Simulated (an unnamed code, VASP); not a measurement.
LiMg in VASP and in the unnamed code

The input INCAR:

```
PREC = Accurate ; ENCUT = 520
EDIFF = 1E-6 ; ISMEAR = 0
SIGMA = 0.15 ; LREAL = False
LASPH = True ; NELM = 100
ALGO = Normal ; ISIF = 2
LWAVE = False ; LCHARG = False
GGA = CA ; NBANDS = 10
```

The input KPOINTS:

```
regular mesh
0
Gamma
  18 18 18
```

POSCAR

```
LiMg
1.0
    1.5457510101      0.8924397618      5.0810520986
   -1.5457510101      0.8924397618      5.0810520986
    0.0000000000     -1.7848795236      5.0810520986
Li Mg
1 1
Direct
   -0.0290012902      0.1082342885     -0.0792329983
    0.5000000000      0.5000000000      0.5000000000
```

Input for the unnamed code:

```yaml
crystal:
  lattice:
    - [1.5457510101, 0.8924397618, 5.0810520986]
    - [-1.5457510101, 0.8924397618, 5.0810520986]
    - [0.0, -1.7848795236, 5.0810520986]
  atoms:
    - { symbol: Li, position: [-0.0290012902, 0.1082342885, -0.0792329983] }
    - { symbol: Mg, position: [0.5, 0.5, 0.5] }
basis:
  ecutwfc: 420
kpoints:
  mp_grid: { grid: [18, 18, 18] }
hamiltonian:
  xc: lda
scf:
  occupations: { method: gaussian, width: 0.15 }
output:
  forces: true
  stress: true
  eigenvalues: true
```

Change from the starting cell: all Li atoms moved -0.300 Å, as atom 1 along Cartesian [1 -1 0].

Alike in both runs: task single point; functional LDA; k mesh 18 × 18 × 18; occupations gaussian, width 0.15 eV; no spin polarisation.

|  | VASP | unnamed code |
| --- | --- | --- |
| version | VASP 6.6.1 | unnamed code |
| potentials or method | VASP PAW LDA potentials, release 64 (Li_sv, Mg), cutoff 520 eV | scalar-relativistic, plane waves, PAW |
| valence electrons in the cell | 5 | 13 |

|  | VASP | unnamed code | unnamed code less VASP |
| --- | --- | --- | --- |
| gap on the k mesh at the Fermi level (eV) | none | none | - |
| rms of the force components (eV/Å) | 0.067 | 0.069 | +0.0019 |

LDA's correlation is that of Perdew and Zunger in VASP and of Perdew and Wang (1992) in the unnamed code. Atom by atom the forces differ by 0.002 eV/Å (rms over components). A gap of «none» marks a metal or a gap that the smearing closes. VASP's potentials hold 5 valence electrons a cell and the unnamed code's 13, so a difference there can come from the potentials and not from the codes.

Noted on VASP's run: the cutoff is short for stress, so the pressure is rough.
